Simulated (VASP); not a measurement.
# Ga15Sb16 (a cell with a defect) in VASP: further runs

Runs on Ga15Sb16 (a cell with a defect). Level: PBE. Tasks: single point.

Everything below comes from runs of VASP 6.6.1. Logs are shortened: lines on timing, memory, paths and dates and some standing lists are left out, and cuts for length are marked.

**1. The cell of the first run**

The cell holds a defect, 31 atoms: a = 10.622 Å, b = 10.622 Å, c = 10.622 Å, α = 109.47°, β = 109.47°, γ = 109.47°.

**2. Single point, PBE, collinear spin**

The input, INCAR:

```
SYSTEM = Ga15Sb16
PREC     = Accurate       ! precision mode
ENCUT    = 400            ! plane-wave cutoff, eV
EDIFF    = 1E-6           ! SCF threshold, eV
ISMEAR   = -1             ! smearing method
SIGMA    = 0.01           ! smearing width, eV
LREAL    = Auto         
LASPH    = .TRUE.         ! aspherical terms in the spheres
NELM     = 200            ! most SCF steps
ALGO     = Normal         ! electronic algorithm
ISIF     = 2              ! what is computed and relaxed
LWAVE    = .FALSE.        ! write WAVECAR
LCHARG   = .FALSE.        ! write CHGCAR
ISPIN    = 2              ! spin polarisation
MAGMOM   = 0 0 0.06 0.05 0 0 0.03 0.01 0 0.01 0.02 0.04 0 0.03 0 0.03 0.01 0.01 0.06 0 0.01 0.01 0.02 0.01 0.02 0 0.02 0 0 0.01 0.05 ! initial moments
LORBIT   = 11             ! projections on sites
NUPDOWN  = 1.0            ! fixed moment
GGA      = PE             ! functional
NBANDS   = 162            ! bands
NELECT   = 277.0        
GGA_COMPAT= .FALSE.
```

The input, KPOINTS:

```
Automatic mesh
0
G
  1 1 1
  0 0 0
```

The input, POSCAR:

```
Ga15Sb16
1.0
   -6.1326088200      6.1326088200     -6.1326088200
    6.1326088200      6.1326088200      6.1326088200
    6.1326088200     -6.1326088200     -6.1326088200
Ga Sb
15 16
Direct
    0.0439974256      0.0469938665      0.0910899450
    0.1592663137      0.4248483111      0.8966002335
   -0.1261507986      0.4358543939      0.4508505403
    0.0477092227      0.6118023520      0.1126284947
    0.3094097562     -0.0781214837      0.7959324723
    0.2347356634      0.0693816469      0.5291150300
    0.3344131446      0.9413459540      0.0585867305
    0.5391279791      0.0546358833      0.4227017532
    0.3411933749      0.2696459286      0.1302156266
    0.7034083906      0.6898450764      0.1587322017
    0.4256606897      0.6705046940      0.5309997092
    1.0662842180      0.1860714638      0.3858618036
    0.6839550872      0.2030225694     -0.0636637704
    0.6431134964      0.4738079805      0.6791141621
    0.7797361026      0.8516455481      0.5781108178
    0.0033086245     -0.2310801229      0.3388457606
   -0.0014554165      0.3156669628      0.0525173722
   -0.1372832549      0.3548618645      0.6778605357
   -0.0113029384      0.7435179112      0.6105406541
   -0.0070214001     -0.2458583360     -0.0616327425
    0.2848039148      0.2115814066      0.8245546306
    0.1060921248      0.4584843225      0.3882671421
    0.3538604147      0.7386219524      0.1715804857
    0.4674089909     -0.0339905913      0.6348279524
    0.3571593370      0.2011752317      0.3791434556
    0.5296078872      0.6094473184      0.2962152085
    0.7372405664      0.9561798530      0.1328584659
    0.8583583520      0.0784604911      0.4883527693
    0.6166860811      0.1995187588      0.1680219675
    0.6006884033      0.4159847913     -0.0893479457
    0.7021980574      0.7855536104      0.7985580271
```

Potentials or basis: VASP PAW PBE potentials, release 64 (Ga_d, Sb).

Started as:

```console
$ cat potpaw_PBE.64/Ga_d/POTCAR potpaw_PBE.64/Sb/POTCAR > POTCAR
$ mpirun -np 1 vasp_gam > vasp.out
```

OUTCAR:

```text
SYSTEM = Ga15Sb16
   PREC = Accurate
   ENCUT = 400
   EDIFF = 1E-6
   ISMEAR = -1
   LREAL = Auto
   LASPH = .TRUE.
   NELM = 200
   ISIF = 2
   ISPIN = 2
   LORBIT = 11
   NUPDOWN = 1.0
   GGA = PE
   NELECT = 277.0

 ion  position               nearest neighbor table
   1  0.044  0.047  0.091-  20 2.74  12 2.87  25 3.06  17 3.18  31 3.25  27 3.30
   2  0.159  0.425  0.897-  18 2.88  23 2.97  17 2.97  21 3.01
   3  0.874  0.436  0.451-  19 2.70  22 2.72  29 2.78  18 2.84
   4  0.048  0.612  0.113-  16 2.72  20 2.79  17 2.81  23 2.82
   5  0.309  0.922  0.796-   7 2.64  19 2.79  24 2.81  21 3.10
   6  0.235  0.069  0.529-  16 2.73  21 2.76  25 2.80  12 2.82  24 3.06
   7  0.334  0.941  0.059-   5 2.64  29 2.82  23 2.82  20 3.02
   8  0.539  0.055  0.423-  25 2.87  23 2.90  24 2.94  28 3.13  18 3.17
   9  0.341  0.270  0.130-  21 2.90  25 2.94  26 2.95  29 3.19
  10  0.703  0.690  0.159-  30 2.73  16 2.76  26 2.80  27 2.85
  11  0.426  0.671  0.531-  24 2.78  31 2.82  22 2.84  26 3.02
  12  0.066  0.186  0.386-  22 2.77   6 2.82  28 2.85   1 2.87  27 3.01  25 3.07
  13  0.684  0.203  0.936-  30 2.75  17 2.78  24 2.78  29 2.79
  14  0.643  0.474  0.679-  30 2.86  31 2.87  18 3.00  25 3.05  20 3.25
  15  0.780  0.852  0.578-  26 2.77  19 2.80  28 2.85  31 2.94
  16  0.003  0.769  0.339-   4 2.72   6 2.73  10 2.76  19 3.04
  17  0.999  0.316  0.053-  13 2.78   4 2.81  22 2.97   2 2.97   1 3.18
  18  0.863  0.355  0.678-   3 2.84   2 2.88  28 2.93  14 3.00   8 3.17  20 3.64
  19  0.989  0.744  0.611-   3 2.70   5 2.79  15 2.80  16 3.04  20 3.43
  20  0.993  0.754  0.938-   1 2.74   4 2.79   7 3.02  31 3.13  14 3.25  19 3.43  18 3.64
  21  0.285  0.212  0.825-   6 2.76   9 2.90  30 2.93   2 3.01   5 3.10
  22  0.106  0.458  0.388-   3 2.72  12 2.77  11 2.84  17 2.97
  23  0.354  0.739  0.172-   4 2.82   7 2.82   8 2.90  26 2.90   2 2.97
  24  0.467  0.966  0.635-  11 2.78  13 2.78   5 2.81   8 2.94   6 3.06
  25  0.357  0.201  0.379-   6 2.80   8 2.87   9 2.94  14 3.05   1 3.06  12 3.07
  26  0.530  0.609  0.296-  15 2.77  10 2.80  23 2.90   9 2.95  11 3.02
  27  0.737  0.956  0.133-  10 2.85  12 3.01  28 3.16  29 3.22  31 3.23   1 3.30
  28  0.858  0.078  0.488-  12 2.85  15 2.85  18 2.93   8 3.13  27 3.16
  29  0.617  0.200  0.168-   3 2.78  13 2.79   7 2.82   9 3.19  27 3.22
  30  0.601  0.416  0.911-  10 2.73  13 2.75  14 2.86  21 2.93
  31  0.702  0.786  0.799-  11 2.82  14 2.87  15 2.94  20 3.13  27 3.23   1 3.25

  LATTYP: Found a body centered cubic cell.
 ALAT       =    12.2652176400

  Lattice vectors:

 A1 = (  -6.1326088200,   6.1326088200,  -6.1326088200)
 A2 = (   6.1326088200,   6.1326088200,   6.1326088200)
 A3 = (   6.1326088200,  -6.1326088200,  -6.1326088200)

Analysis of symmetry for initial positions (statically):
=====================================================================
 Subroutine PRICEL returns:
 Original cell was already a primitive cell.

 Routine SETGRP: Setting up the symmetry group for a
 body centered cubic supercell.

 Subroutine GETGRP returns: Found  1 space group operations
[... 216 lines left out ...]
 cond. band min:       4.8301463136   @ k =   0.0000   0.0000   0.0000
 fundamental gap:      0.1083774768
 Fermi energy:         4.9411461817

 spin component 1

 k-point     1 :       0.0000    0.0000    0.0000
  band No.  band energies     occupation
      1     -10.4007      1.00000
      2     -10.3924      1.00000
      3     -10.3889      1.00000
      4     -10.3734      1.00000
      5     -10.3665      1.00000
      6     -10.3566      1.00000
[... 142 lines left out ...]
    149       6.3581      0.00000
    150       6.5235      0.00000
 Fermi energy:         4.4694114233

 spin component 2

 k-point     1 :       0.0000    0.0000    0.0000
  band No.  band energies     occupation
      1     -10.3975      1.00000
      2     -10.3872      1.00000
      3     -10.3828      1.00000
      4     -10.3696      1.00000
      5     -10.3616      1.00000
      6     -10.3504      1.00000
[... 142 lines left out ...]
    149       6.3884      0.00000
    150       6.5529      0.00000
 [bands above 150 left out]

------------------------ aborting loop because EDIFF is reached ----------------------------------------

  FORCE on cell =-STRESS in cart. coord.  units (eV):
  Direction    XX          YY          ZZ          XY          YZ          ZX
  --------------------------------------------------------------------------------------
  -------------------------------------------------------------------------------------
  Total        7.9824485      2.9393430      9.0472291      2.0742516     -3.1061255      4.3352379
  in kB       13.8627989      5.1046394     15.7119608      3.6022698     -5.3942840      7.5288342
  external PRESSURE =      11.5597997 kB  Pullay stress =       0.0000000 kB

 VOLUME and BASIS-vectors are now :
 -----------------------------------------------------------------------------
  energy-cutoff  :      400.00
  volume of cell :      922.56
      direct lattice vectors                 reciprocal lattice vectors
    -6.132608820  6.132608820 -6.132608820     0.000000000  0.081531370 -0.081531370
     6.132608820  6.132608820  6.132608820     0.081531370  0.081531370  0.000000000
     6.132608820 -6.132608820 -6.132608820     0.081531370  0.000000000 -0.081531370

 POSITION                                       TOTAL-FORCE (eV/Angst)
 -----------------------------------------------------------------------------------
      0.57700     -0.00060     -0.54024         0.001772     -0.003497      0.008167
      7.12721     -1.91635     -3.86979         0.002519     -0.008225      0.006894
      0.07884      5.26701     -5.45094        -0.004048      0.008266     -0.002933
      4.15007      3.35382      2.76866         0.020253      0.000730      0.008471
      8.63717      2.66987     -1.12511         0.004734      0.006337      0.002684
      2.23080     -1.37982     -4.25891         0.007549      0.003497     -0.013705
[... 23 lines left out ...]
      4.45196      0.65019     -6.71739        -0.025498      0.022126     -0.005608
      5.40843      4.22655     -4.38606        -0.006046     -0.000211     -0.000451
 -----------------------------------------------------------------------------------
    total drift:                               -0.034621      0.026396      0.015155

  FREE ENERGIE OF THE ION-ELECTRON SYSTEM (eV)
  ---------------------------------------------------
  free  energy   TOTEN  =      -103.0371613182 eV

  energy  without entropy=     -103.0371613180  energy(sigma->0) =     -103.03716132

 total charge

# of ion       s       p       d       tot
------------------------------------------
    1        1.068   0.491   9.947  11.506
    2        1.096   0.448   9.942  11.486
    3        0.978   0.634   9.954  11.566
    4        0.998   0.613   9.954  11.564
    5        1.040   0.541   9.944  11.525
    6        1.008   0.598   9.955  11.561
[... 23 lines left out ...]
   30        1.173   1.235   0.026   2.434
   31        1.206   1.155   0.030   2.391
--------------------------------------------------
tot         34.606  27.251 149.668 211.525

 magnetization (x)

# of ion       s       p       d       tot
------------------------------------------
    1        0.009   0.008   0.001   0.018
    2        0.004   0.008   0.000   0.013
    3        0.008   0.002   0.001   0.011
    4        0.021   0.002   0.000   0.023
    5        0.001   0.023   0.001   0.024
    6        0.001   0.006   0.002   0.009
[... 23 lines left out ...]
   30        0.005   0.007   0.000   0.012
   31        0.000   0.035   0.001   0.036
--------------------------------------------------
tot          0.144   0.292   0.022   0.458
```

Wall time 8.5 min (1 thread of Oxide Virtual Turin-like, shared host); peak memory 0.89 GiB.

What came out:

| Item | Value |
| --- | --- |
| Free energy | -103.0372 eV |
| Largest force | 0.057 eV/Å |
| Net moment | 1.00 μB per cell |
| Site moments | Ga +0.02, +0.01, +0.03, +0.00 (each value once); Sb +0.01, +0.02, -0.00, +0.00, +0.03, +0.04 (each value once) μB |
| Valence electrons inside the program's atomic spheres | Ga 11.51, 11.49, 11.57, 11.56, 11.53, 11.47, 11.54, 11.55 (each value once); Sb 2.43, 2.40, 2.39, 2.42, 2.44, 2.37, 2.41 (each value once) |

Forces in eV/Å, atoms in the order of the input:
```
Ga   0.002 -0.003  0.008
Ga   0.003 -0.008  0.007
Ga  -0.004  0.008 -0.003
Ga   0.020  0.001  0.008
Ga   0.005  0.006  0.003
Ga   0.008  0.003 -0.014
Ga   0.025 -0.020 -0.003
Ga  -0.002  0.000 -0.016
Ga   0.007 -0.011  0.013
Ga  -0.002 -0.007  0.006
Ga  -0.004 -0.012 -0.010
Ga   0.001 -0.014  0.021
Ga  -0.001 -0.002 -0.004
Ga  -0.002  0.006 -0.033
Ga   0.002  0.011  0.002
Sb   0.012  0.012  0.008
Sb  -0.030  0.009  0.003
Sb   0.022  0.010 -0.023
Sb  -0.010  0.008  0.010
Sb  -0.023  0.017  0.008
Sb   0.011 -0.009  0.025
Sb   0.007 -0.002 -0.023
Sb  -0.005 -0.005 -0.005
Sb  -0.003  0.001  0.009
Sb   0.003  0.000 -0.007
Sb  -0.015 -0.016 -0.005
Sb  -0.022 -0.008  0.051
Sb   0.029 -0.006 -0.021
Sb  -0.003  0.009 -0.009
Sb  -0.025  0.022 -0.006
Sb  -0.006  0.000  0.000
```

Caveat: the k points lie up to 0.72 Å⁻¹ apart; the cell carries a net charge on a neutralising background, which shifts energy and pressure; the cell is charged against a uniform background, so pressure and absolute levels hang on convention; spin-orbit coupling is left out, which moves the levels of the heavy elements; the total moment is fixed, so each spin has its own Fermi level and the state may be an excited one.

**3. Single point, PBE, collinear spin**

The input, INCAR:

```
  ALGO = Normal
  EDIFF = 1E-6
  ENCUT = 400
  GGA = PE
  GGA_COMPAT = F
  ISIF = 2
  ISMEAR = -1
  ISPIN = 2
  LASPH = T
  LCHARG = F
  LORBIT = 11
  LREAL = Auto
  LWAVE = F
  MAGMOM = 0 0 0.06 0.05 0 0 0.03 0.01 0 0.01 0.02 0.04 0 0.03 0 0.03 0.01 0.01 0.06 0 0.01 0.01 0.02 0.01 0.02 0 0.02 0 0 0.01 0.05
  NBANDS = 162
  NELECT = 277.0
  NELM = 200
  NUPDOWN = 1.0
  PREC = Accurate
  SIGMA = 0.01
```

The input, KPOINTS:

```
k-points
0
Gamma
  1 1 1
```

The input, POSCAR:

```
Ga15Sb16
1.0
   -6.1326088200      6.1326088200     -6.1326088200
    6.1326088200      6.1326088200      6.1326088200
    6.1326088200     -6.1326088200     -6.1326088200
Ga Sb
15 16
Direct
   -0.1196966122      0.3914598290     -0.1250284377
    0.1036339539      0.3292319891      0.8674705425
   -0.2301529482      0.4043182229      0.2804174456
    0.0706972371      0.6223070168      0.1675433784
    0.3243850306     -0.0288811019      0.7745116539
    0.1969090212      0.1159769065      0.4846811671
    0.3529229670      0.9224658161      0.1657311806
    0.5422370149      0.0546186802      0.4601434044
    0.3957337034      0.2745103347      0.1841080253
    0.7409192618      0.6787689582      0.1863400281
    0.3943562309      0.5991560212      0.5091862357
    0.9702785837      0.1296582781      0.3373563455
    0.7572907610      0.1195793701     -0.0732302537
    0.6811231765      0.5025554524      0.7457332001
    0.8047919972      0.8766658950      0.6144623945
    0.0452191731     -0.1930570716      0.3948888754
    0.0785116928      0.1713963879      0.0429550470
   -0.1425206671      0.4553315044      0.6039198991
    0.0336661780      0.7845335715      0.6951348317
    0.0505424378     -0.1602305037      0.0472875425
    0.3119799511      0.2338289531      0.7998668501
    0.0515086661      0.3832663340      0.2820432626
    0.3198862112      0.6436037445      0.1357441873
    0.4807460555     -0.0860177154      0.6261760064
    0.4379595338      0.2622519302      0.4626729151
    0.5513976350      0.6015935645      0.3208533363
    0.6874540874      0.8899987200      0.1104221743
    0.8516612837      0.1339972961      0.5455308822
    0.5204014464      0.0849869143      0.0772124905
    0.6472806462      0.3957724308     -0.0465853128
    0.6815854594      0.7744987720      0.8065639184
```

Potentials or basis: VASP PAW PBE potentials, release 64 (Ga_d, Sb).

Started as:

```console
$ cat potpaw_PBE.64/Ga_d/POTCAR potpaw_PBE.64/Sb/POTCAR > POTCAR
$ mpirun -np 1 vasp_gam > vasp.out
```

OUTCAR:

```text
EDIFF = 1E-6
   ENCUT = 400
   GGA = PE
   ISIF = 2
   ISMEAR = -1
   ISPIN = 2
   LASPH = T
   LORBIT = 11
   LREAL = Auto
   NELECT = 277.0
   NELM = 200
   NUPDOWN = 1.0
   PREC = Accurate

 ion  position               nearest neighbor table
   1  0.880  0.391  0.875-   4 2.68   2 2.68  30 2.87  18 3.12
   2  0.104  0.329  0.867-   1 2.68  17 2.91  21 2.92  28 2.94  23 2.95
   3  0.770  0.404  0.280-  29 2.92  18 3.04  22 3.07  30 3.23
   4  0.071  0.622  0.168-   1 2.68  16 2.72  23 2.72  20 3.02  22 3.14
   5  0.324  0.971  0.775-  19 2.69  24 2.72  29 2.72  21 2.76
   6  0.197  0.116  0.485-  12 2.48  25 2.65  16 2.76  21 2.78
   7  0.353  0.922  0.166-   8 2.61  29 2.68  20 2.71  23 2.76
   8  0.542  0.055  0.460-   7 2.61  24 2.76  25 2.77  28 2.83
   9  0.396  0.275  0.184-  17 2.81  26 2.85  29 2.89  25 2.90
  10  0.741  0.679  0.186-  16 2.74  30 2.75  27 2.79  26 2.89
  11  0.394  0.599  0.509-  24 2.83  31 2.94  26 3.00  22 3.04
  12  0.970  0.130  0.337-   6 2.48  27 2.70  22 2.86  28 2.88
  13  0.757  0.120  0.927-  24 2.90  17 2.99  31 3.15  22 3.33
  14  0.681  0.503  0.746-  31 2.74  25 2.75  18 2.83  30 2.86
  15  0.805  0.877  0.614-  19 2.89  26 2.93  28 2.99  31 3.06
  16  0.045  0.807  0.395-   4 2.72  10 2.74   6 2.76  19 3.32
  17  0.079  0.171  0.043-   9 2.81   2 2.91  22 2.95  13 2.99  20 3.45
  18  0.857  0.455  0.604-  14 2.83  19 2.97   3 3.04   1 3.12  28 3.23  25 3.70
[... 578 lines left out ...]
      direct lattice vectors                 reciprocal lattice vectors
    -6.132608820  6.132608820 -6.132608820     0.000000000  0.081531370 -0.081531370
     6.132608820  6.132608820  6.132608820     0.081531370  0.081531370  0.000000000
     6.132608820 -6.132608820 -6.132608820     0.081531370  0.000000000 -0.081531370

 POSITION                                       TOTAL-FORCE (eV/Angst)
 -----------------------------------------------------------------------------------
      2.36797      2.43337     -8.36374         0.012241      0.005673     -0.012165
      6.70336     -2.66526     -3.93635        -0.009526      0.013459      0.001332
     -0.52195      5.48101     -3.96134        -0.005608     -0.001117     -0.014559
      4.41029      3.22245      2.35533        -0.013796     -0.000696     -0.013276
      8.71594      3.19504     -0.78361         0.000994     -0.021983     -0.000673
      2.47603     -1.05355     -3.46869        -0.000063     -0.014118     -0.019020
[... 23 lines left out ...]
      4.30452      0.54972     -7.38932        -0.001501     -0.001205     -0.011356
      5.51614      3.98325     -4.37654        -0.032540      0.003884     -0.001189
 -----------------------------------------------------------------------------------
    total drift:                                0.012200     -0.008342     -0.006345

  FREE ENERGIE OF THE ION-ELECTRON SYSTEM (eV)
  ---------------------------------------------------
  free  energy   TOTEN  =      -103.3369380695 eV

  energy  without entropy=     -103.3369380695  energy(sigma->0) =     -103.33693807

 total charge

# of ion       s       p       d       tot
------------------------------------------
    1        1.055   0.537   9.945  11.538
    2        1.027   0.542   9.944  11.513
    3        1.114   0.411   9.937  11.462
    4        0.983   0.621   9.949  11.553
    5        0.943   0.680   9.963  11.586
    6        0.951   0.700   9.955  11.606
[... 23 lines left out ...]
   30        1.191   1.182   0.032   2.405
   31        1.215   1.142   0.031   2.389
--------------------------------------------------
tot         34.405  27.504 149.646 211.555

 magnetization (x)

# of ion       s       p       d       tot
------------------------------------------
    1       -0.000   0.025   0.001   0.025
    2        0.010   0.006   0.002   0.018
    3        0.001   0.001   0.000   0.002
    4        0.000   0.016   0.000   0.016
    5        0.002   0.002   0.001   0.004
    6       -0.001  -0.001   0.000  -0.001
[... 23 lines left out ...]
   30        0.002   0.002   0.001   0.005
   31        0.017   0.002   0.002   0.021
--------------------------------------------------
tot          0.072   0.341   0.023   0.436
```

stdout:

```text
POSCAR found type information on POSCAR GaSb
 POSCAR found :  2 types and      31 ions
 scaLAPACK will be used
 LDA part: xc-table for (Slater+PW92), standard interpolation
 POSCAR, INCAR and KPOINTS ok, starting setup
 FFT: planning ... GRIDC
 FFT: planning ... GRID_SOFT
 FFT: planning ... GRID
 WAVECAR not read
 entering main loop
 the old and the new charge density differ
 old charge density:   275.00000 new  277.00000
    0.112E+01
```

Run time: 11 min. Hardware: 1 thread of Oxide Virtual Turin-like, shared host; peak memory 0.9 GiB.

Results:

```yaml
Free_energy: -103.3369 eV
Largest_force: 0.056 eV/Å
Net_moment: 1.00 μB per cell
Site_moments: Ga +0.03, +0.02, +0.00, -0.00, +0.01 (each value once); Sb +0.01, +0.00, -0.00, +0.02, +0.08, +0.06 (each value once) μB
Valence_electrons_inside_the_program's_atomic_spheres: Ga 11.54, 11.51, 11.46, 11.55, 11.59, 11.61, 11.53, 11.56, 11.58, 11.45, 11.57, 11.48 (each value once); Sb 2.42, 2.38, 2.36, 2.43, 2.45, 2.41, 2.39, 2.40 (each value once)
```

Forces in eV/Å, atoms in the order of the input:
```
Ga   0.012  0.006 -0.012
Ga  -0.010  0.013  0.001
Ga  -0.006 -0.001 -0.015
Ga  -0.014 -0.001 -0.013
Ga   0.001 -0.022 -0.001
Ga   0.000 -0.014 -0.019
Ga  -0.012  0.011  0.000
Ga  -0.002 -0.001 -0.026
Ga   0.006  0.011  0.010
Ga   0.001  0.002  0.027
Ga   0.005 -0.005  0.009
Ga  -0.006  0.008  0.008
Ga   0.012  0.006 -0.004
Ga  -0.015  0.003  0.005
Ga  -0.005 -0.018 -0.010
Sb   0.021 -0.003 -0.002
Sb  -0.030 -0.026  0.000
Sb   0.011 -0.014 -0.026
Sb  -0.008  0.038  0.026
Sb   0.012 -0.018  0.051
Sb   0.014  0.005  0.010
Sb   0.021 -0.005  0.004
Sb   0.022  0.003  0.002
Sb  -0.009 -0.005  0.003
Sb   0.013  0.010  0.005
Sb   0.001  0.006 -0.022
Sb  -0.001  0.010  0.020
Sb   0.001 -0.016 -0.006
Sb  -0.002  0.015 -0.013
Sb  -0.002 -0.001 -0.011
Sb  -0.033  0.004 -0.001
```

Caveat: the k points lie up to 0.72 Å⁻¹ apart; the cell carries a net charge on a neutralising background, which shifts energy and pressure; the cell is charged against a uniform background, so pressure and absolute levels hang on convention; spin-orbit coupling is left out, which moves the levels of the heavy elements; the total moment is fixed, so each spin has its own Fermi level and the state may be an excited one.
